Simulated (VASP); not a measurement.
# BaTiO3 (R3m) in VASP: single point with r2SCAN

Aim: the single point of BaTiO3 with r2SCAN.

Everything below comes from runs of VASP 6.6.1. Logs are shortened: lines on timing, memory, paths and dates and some standing lists are left out, and cuts for length are marked.

## (1) The cell of the first run

It takes space group R3m (No. 160, trigonal). Conventional cell: a = 5.655 Å, b = 5.655 Å, c = 6.953 Å, α = 90.00°, β = 90.00°, γ = 120.00°. Within 3.7 Å of Ba (site symmetry 3m) lie 12 O at 2.77 to 2.90 Å and 8 Ti at 3.39 to 3.56 Å. Ti (site symmetry 3m) has 6 O at 1.88 to 2.14 Å within 2.5 Å. Within 2.5 Å of O (site symmetry m) lie 2 Ti at 1.88 to 2.14 Å.

## (2) Single point, r2SCAN

The input, POSCAR:

```
BaTiO3
1.0
    2.8276681575      1.6325549719      2.3177316080
   -2.8276681575      1.6325549719      2.3177316080
    0.0000000000     -3.2651099438      2.3177316080
Ba Ti O
1 1 3
Direct
    0.0018350911      0.0018350911      0.0018350911
    0.5142508817      0.5142508817      0.5142508817
    0.4902409777      0.4902409777      0.9821320719
    0.4902409777      0.9821320719      0.4902409777
    0.9821320719      0.4902409777      0.4902409777
```

The input, INCAR.step1:

```
PREC = Accurate
ENCUT = 1480
ISMEAR = 0
SIGMA = 0.02
LREAL = False
LASPH = True
NELM = 120
NBANDS = 28
GGA = PE
ALGO = Normal
EDIFF = 1E-5
LWAVE = True
LCHARG = False
GGA_COMPAT = False
```

The input, INCAR.step2:

```
PREC = Accurate
ENCUT = 1480
EDIFF = 1E-6
ISMEAR = 0
SIGMA = 0.02
LREAL = False
LASPH = True
NELM = 120
ALGO = Normal
ISIF = 2
LWAVE = False
LCHARG = False
METAGGA = R2SCAN
LMIXTAU = True
NBANDS = 28
ISTART = 1
GGA_COMPAT = False
```

The input, KPOINTS:

```
Automatic mesh
0
Gamma
  6 6 6
```

Potentials or basis: VASP PAW PBE potentials, release 64 (Ba_sv, Ti_sv, O_h).

Started as:

```bash
> cat potpaw_PBE.64/Ba_sv/POTCAR potpaw_PBE.64/Ti_sv/POTCAR potpaw_PBE.64/O_h/POTCAR > POTCAR
> cp INCAR.step1 INCAR
> mpirun -np 1 vasp_std > vasp.out
> cp INCAR.step2 INCAR
> mpirun -np 1 vasp_std > vasp.out
```

OUTCAR:

```text
PREC = Accurate
   ENCUT = 1480
   EDIFF = 1E-6
   ISMEAR = 0
   LREAL = False
   LASPH = True
   NELM = 120
   ISIF = 2
   METAGGA = R2SCAN
   ISTART = 1

 ion  position               nearest neighbor table
   1  0.002  0.002  0.002-   3 2.77   4 2.77   5 2.77   5 2.83   4 2.83   4 2.83   5 2.83   3 2.83
                             3 2.83   3 2.90   4 2.90   5 2.90   2 3.39   2 3.44   2 3.44   2 3.44
   2  0.514  0.514  0.514-   3 1.88   4 1.88   5 1.88   3 2.14   4 2.14   5 2.14   1 3.39   1 3.44
                             1 3.44   1 3.44   1 3.49   1 3.49   1 3.49   1 3.56
   3  0.490  0.490  0.982-   2 1.88   2 2.14   1 2.77   1 2.83   1 2.83   1 2.90
   4  0.490  0.982  0.490-   2 1.88   2 2.14   1 2.77   1 2.83   1 2.83   1 2.90
   5  0.982  0.490  0.490-   2 1.88   2 2.14   1 2.77   1 2.83   1 2.83   1 2.90

  LATTYP: Found a trigonal (rhomboedric) cell.
 ALAT       =     4.0041007420
 COS(alpha) =     0.0025827226

  Lattice vectors:

 A1 = (   2.8276681575,   1.6325549719,   2.3177316080)
 A2 = (  -2.8276681575,   1.6325549719,   2.3177316080)
 A3 = (   0.0000000000,  -3.2651099438,   2.3177316080)

Analysis of symmetry for initial positions (statically):
=====================================================================
 Subroutine PRICEL returns:
 Original cell was already a primitive cell.

 Routine SETGRP: Setting up the symmetry group for a
 trigonal (rhombohedral) supercell.

 Subroutine GETGRP returns: Found  6 space group operations
 (whereof  6 operations were pure point group operations)
 out of a pool of 12 trial point group operations.

The static configuration has the point symmetry C_3v.

Analysis of symmetry for dynamics (positions and initial velocities):
=====================================================================
 Subroutine PRICEL returns:
 Original cell was already a primitive cell.

 Routine SETGRP: Setting up the symmetry group for a
 trigonal (rhombohedral) supercell.

 Subroutine GETGRP returns: Found  6 space group operations
 (whereof  6 operations were pure point group operations)
 out of a pool of 12 trial point group operations.

The dynamic configuration has the point symmetry C_3v.

 Subroutine INISYM returns: Found  6 space group operations
 (whereof  6 operations are pure point group operations),
 and found     1 'primitive' translations

----------------------------------------------------------------------------------------

                                     Primitive cell

  volume of cell :      64.1964

  direct lattice vectors                    reciprocal lattice vectors
     2.827668157  1.632554972  2.317731608     0.176824143  0.102089467  0.143818780
    -2.827668157  1.632554972  2.317731608    -0.176824143  0.102089467  0.143818780
     0.000000000 -3.265109944  2.317731608     0.000000000 -0.204178934  0.143818780

  length of vectors
     4.004100742  4.004100742  4.004100742     0.249745628  0.249745628  0.249745628

  position of ions in fractional coordinates (direct lattice)
     0.001835091  0.001835091  0.001835091
     0.514250882  0.514250882  0.514250882
     0.490240978  0.490240978  0.982132072
     0.490240978  0.982132072  0.490240978
     0.982132072  0.490240978  0.490240978

  ion indices of the primitive-cell ions
   primitive index   ion index
                 1           1
                 2           2
                 3           3
                 4           4
                 5           5

----------------------------------------------------------------------------------------

 KPOINTS: Automatic mesh

Automatic generation of k-mesh.
 Grid dimensions read from file:
 generate k-points for:    6    6    6

 Generating k-lattice:

  Cartesian coordinates                     Fractional coordinates (reciprocal lattice)
     0.029470691  0.017014911  0.023969797     0.166666667  0.000000000  0.000000000
    -0.029470691  0.017014911  0.023969797     0.000000000  0.166666667  0.000000000
     0.000000000 -0.034029822  0.023969797     0.000000000  0.000000000  0.166666667

  Length of vectors
     0.041624271  0.041624271  0.041624271

  Shift w.r.t. Gamma in fractional coordinates (k-lattice)
     0.000000000  0.000000000  0.000000000

 Subroutine IBZKPT returns following result:
 ===========================================

 Found     32 irreducible k-points:

 Following reciprocal coordinates:
            Coordinates               Weight
  0.000000  0.000000  0.000000      1.000000
  0.166667 -0.000000  0.000000      6.000000
  0.333333 -0.000000  0.000000      6.000000
  0.500000 -0.000000 -0.000000      3.000000
  0.166667  0.166667  0.000000      6.000000
  0.333333  0.166667  0.000000     12.000000
[... 16 lines left out ...]
  0.500000  0.500000  0.166667      6.000000
 -0.333333  0.500000  0.166667     12.000000
 [... further k-points ...]
   k-points           NKPTS =     32   k-points in BZ     NKDIM =     32   number of bands    NBANDS=     28
   number of dos      NEDOS =    301   number of ions     NIONS =      5
   total plane-waves  NPLWV = 125000
   dimension x,y,z NGX =    50 NGY =   50 NGZ =   50
   dimension x,y,z NGXF=   100 NGYF=  100 NGZF=  100
   ions per type =               1   1   3
   NGX,Y,Z   is equivalent  to a cutoff of  20.76, 20.76, 20.76 a.u.
   NGXF,Y,Z  is equivalent  to a cutoff of  41.52, 41.52, 41.52 a.u.
 SYSTEM =  unknown system
   PREC   = accura    normal or accurate (medium, high low for compatibility)
   ISTART =      1    job   : 0-new  1-cont  2-samecut
   ICHARG =      0    charge: 1-file 2-atom 10-const
   ISPIN  =      1    spin polarized calculation?
   LNONCOLLINEAR =      F non collinear calculations
   LSORBIT =      F    spin-orbit coupling
   LASPH  =      T    aspherical Exc in radial PAW
   ENCUT  = 1480.0 eV 108.78 Ry   10.43 a.u.  12.56 12.56 12.56*2*pi/ulx,y,z
   NELM   =    120;   NELMIN=  2; NELMDL=  0     # of ELM steps
   EDIFF  = 0.1E-05   stopping-criterion for ELM
   LREAL  =      F    real-space projection
   EDIFFG = 0.1E-04   stopping-criterion for IOM
   NSW    =      0    number of steps for IOM
   IBRION =     -1    ionic relax: 0-MD 1-quasi-New 2-CG
   NFREE  =      0    steps in history (QN), initial steepest desc. (CG)
   ISIF   =      2    stress and relaxation
   ISYM   =      2    0-nonsym 1-usesym 2-fastsym
   POTIM  = 0.5000    time-step for ionic-motion
   TEBEG  =    0.0;   TEEND  =   0.0 temperature during run
   PSTRESS=    0.0 pullay stress
   NELECT =      40.0000    total number of electrons
   NUPDOWN=      -1.0000    fix difference up-down
   EMIN   =  10.00;   EMAX   =-10.00  energy-range for DOS
   EFERMI =   0.00;   METHOD = LEGACY
   ISMEAR =     0;   SIGMA  =   0.02  broadening in eV -4-tet -1-fermi 0-gaus
   EFERMI_NEDOS =   21; number of points for ismear=-14 and -15
   IALGO  =     38    algorithm
   IMIX   =      4    mixing-type and parameters
     AMIX     =   0.40;   BMIX     =  1.00
     AMIX_MAG =   1.60;   BMIX_MAG =  1.00
  volume/ion in A,a.u.               =      12.84        86.64
  Fermi-wavevector in a.u.,A,eV,Ry     =   1.398271  2.642349 26.601582  1.955161
  Thomas-Fermi vector in A             =   2.521445
   LORBIT       =      0    0 simple, 1 ext, 2 COOP (PROOUT), +10 PAW based schemes
   METAGGA = R2SCAN    functional components
   LHFCALC =     F    Hartree Fock is set to
   AEXX    =    0.0000 exact exchange contribution
   IVDW    =     0    specifies the selected vdW correction
   LEPSILON=     F    determine dielectric tensor
   LRPA    =     F    only Hartree local field effects (RPA)
 non-spin polarized calculation
 Gauss-broadening in eV      SIGMA  =   0.02
  energy-cutoff  :     1480.00
  volume of cell :       64.20
 maximum number of plane-waves:      8344
   NGX = 25   NGY = 25   NGZ = 25

 number of electron      40.0000000 magnetization

 Free energy of the ion-electron system (eV)
  ---------------------------------------------------
  ext. energy  EPLUGINS =         0.00000000
  ---------------------------------------------------
  free energy    TOTEN  =       -74.30409900 eV

  energy without entropy =      -74.30409900  energy(sigma->0) =      -74.30409900

 E-fermi :   3.9585     XC(G=0): -11.8976

 val. band max:        3.8149323663   @ k =   0.5000   0.5000   0.5000
 cond. band min:       6.5781396887   @ k =   0.0000   0.0000   0.0000
 fundamental gap:      2.7632073224
 Fermi energy:         3.9585088452

 k-point     1 :       0.0000    0.0000    0.0000
  band No.  band energies     occupation
      1     -54.7054      2.00000
      2     -29.9066      2.00000
      3     -29.9066      2.00000
      4     -29.9049      2.00000
      5     -21.6390      2.00000
      6     -13.9761      2.00000
[... 20 lines left out ...]
     27       9.4534      0.00000
     28      12.1060      0.00000

 k-point     2 :       0.1667   -0.0000    0.0000
  band No.  band energies     occupation
      1     -54.7051      2.00000
      2     -29.9209      2.00000
      3     -29.9061      2.00000
      4     -29.9048      2.00000
      5     -21.6077      2.00000
      6     -13.9969      2.00000
[... 20 lines left out ...]
     27       9.9954      0.00000
     28      12.7554      0.00000

 k-point     3 :       0.3333   -0.0000    0.0000
  band No.  band energies     occupation
      1     -54.7046      2.00000
      2     -29.9501      2.00000
      3     -29.9051      2.00000
      4     -29.9038      2.00000
      5     -21.5436      2.00000
      6     -14.1204      2.00000
[... 20 lines left out ...]
     27      11.2760      0.00000
     28      12.8391      0.00000

 k-point     4 :       0.5000   -0.0000   -0.0000
  band No.  band energies     occupation
      1     -54.7043      2.00000
      2     -29.9646      2.00000
      3     -29.9046      2.00000
      4     -29.9033      2.00000
      5     -21.5108      2.00000
      6     -14.2027      2.00000
[... 20 lines left out ...]
     27      12.0883      0.00000
     28      12.7637      0.00000

 k-point     5 :       0.1667    0.1667    0.0000
  band No.  band energies     occupation
      1     -54.7048      2.00000
      2     -29.9205      2.00000
      3     -29.9199      2.00000
      4     -29.9049      2.00000
      5     -21.5794      2.00000
      6     -13.9748      2.00000
[... 20 lines left out ...]
     27      10.5175      0.00000
     28      12.9054      0.00000

 k-point     6 :       0.3333    0.1667    0.0000
  band No.  band energies     occupation
      1     -54.7043      2.00000
      2     -29.9492      2.00000
      3     -29.9190      2.00000
      4     -29.9039      2.00000
      5     -21.5211      2.00000
      6     -14.0243      2.00000
[... 463 lines left out ...]
      5     -21.4554      2.00000
      6     -13.7490      2.00000
[... 20 lines left out ...]
     27      12.6909      0.00000
     28      12.9691      0.00000

 k-point    22 :      -0.1667    0.3333    0.1667
  band No.  band energies     occupation
      1     -54.7040      2.00000
      2     -29.9486      2.00000
      3     -29.9198      2.00000
      4     -29.9168      2.00000
      5     -21.4992      2.00000
      6     -13.9235      2.00000
[... 20 lines left out ...]
     27      11.9573      0.00000
     28      13.0617      0.00000

 k-point    23 :       0.5000    0.5000    0.1667
  band No.  band energies     occupation
      1     -54.7029      2.00000
      2     -29.9611      2.00000
      3     -29.9597      2.00000
      4     -29.9161      2.00000
      5     -21.4138      2.00000
      6     -13.5346      2.00000
[... 20 lines left out ...]
     27      12.9838      0.00000
     28      13.4085      0.00000

 k-point    24 :      -0.3333    0.5000    0.1667
  band No.  band energies     occupation
      1     -54.7032      2.00000
      2     -29.9613      2.00000
      3     -29.9463      2.00000
      4     -29.9166      2.00000
      5     -21.4334      2.00000
      6     -13.6898      2.00000
[... 20 lines left out ...]
     27      12.6337      0.00000
     28      13.1655      0.00000

 [... further k-points ...]

------------------------ aborting loop because EDIFF is reached ----------------------------------------

  FORCE on cell =-STRESS in cart. coord.  units (eV):
  Direction    XX          YY          ZZ          XY          YZ          ZX
  --------------------------------------------------------------------------------------
  -------------------------------------------------------------------------------------
  Total        1.4529262      1.4529262      1.4299224      0.0000000      0.0000000      0.0000000
  in kB       36.2613110     36.2613110     35.6871940      0.0000000      0.0000000      0.0000000
  external PRESSURE =      36.0699387 kB  Pullay stress =       0.0000000 kB

 VOLUME and BASIS-vectors are now :
 -----------------------------------------------------------------------------
  energy-cutoff  :     1480.00
  volume of cell :       64.20
      direct lattice vectors                 reciprocal lattice vectors
     2.827668157  1.632554972  2.317731608     0.176824143  0.102089467  0.143818780
    -2.827668157  1.632554972  2.317731608    -0.176824143  0.102089467  0.143818780
     0.000000000 -3.265109944  2.317731608     0.000000000 -0.204178934  0.143818780

 POSITION                                       TOTAL-FORCE (eV/Angst)
 -----------------------------------------------------------------------------------
      0.00000      0.00000      0.01276        -0.000000      0.000000     -0.031239
      0.00000      0.00000      3.57569        -0.000000      0.000000     -0.124885
      0.00000     -1.60608      4.54881        -0.000000     -0.053327      0.052041
     -1.39090      0.80304      4.54881        -0.046182      0.026663      0.052041
      1.39090      0.80304      4.54881         0.046182      0.026663      0.052041
 -----------------------------------------------------------------------------------
    total drift:                               -0.000000      0.000000     -0.001545

  FREE ENERGIE OF THE ION-ELECTRON SYSTEM (eV)
  ---------------------------------------------------
  free  energy   TOTEN  =       -74.3040990020 eV

  energy  without entropy=      -74.3040990020  energy(sigma->0) =      -74.30409900
```

Run time: 13 min. Hardware: 1 thread of Intel Xeon Platinum 8488C (Sapphire Rapids), shared host; peak memory 0.57 GiB.

Results:

```yaml
Free_energy: -74.3041 eV
Pressure: 3.6 GPa
Largest_force: 0.125 eV/Å
Band_gap_on_the_k_mesh: 2.76 eV (least direct gap 3.16 eV)
```

Forces in eV/Å, atoms in the order of the input:
```
Ba   0.000  0.000 -0.031
Ti   0.000  0.000 -0.125
O    0.000 -0.053  0.052
O   -0.046  0.027  0.052
O    0.046  0.027  0.052
```

Levels at points of the mesh, in eV from the valence-band top:
| k point | band 17 | band 18 | band 19 | band 20 | band 21 | band 22 | band 23 | band 24 |
| --- | --- | --- | --- | --- | --- | --- | --- | --- |
| (0.00, 0.00, 0.00) | -1.10 | -0.51 | -0.40 | -0.40 | 2.76 | 2.76 | 2.89 | 4.78 |
| (0.50, 0.00, 0.00) | -1.71 | -1.62 | -0.97 | -0.86 | 2.93 | 4.16 | 4.26 | 4.75 |
| (0.50, 0.50, 0.00) | -1.67 | -0.90 | -0.86 | -0.09 | 4.23 | 4.23 | 4.60 | 5.42 |
| (0.50, 0.50, 0.50) | -2.36 | -0.02 | -0.02 | 0.00 | 4.72 | 4.87 | 4.87 | 7.28 |

Caveat: the cell stands under pressure; the PAW data sets were made with another functional, which shifts forces and pressure a little; spin-orbit coupling is left out, which moves the levels of the heavy elements. A k mesh can miss the band edges.
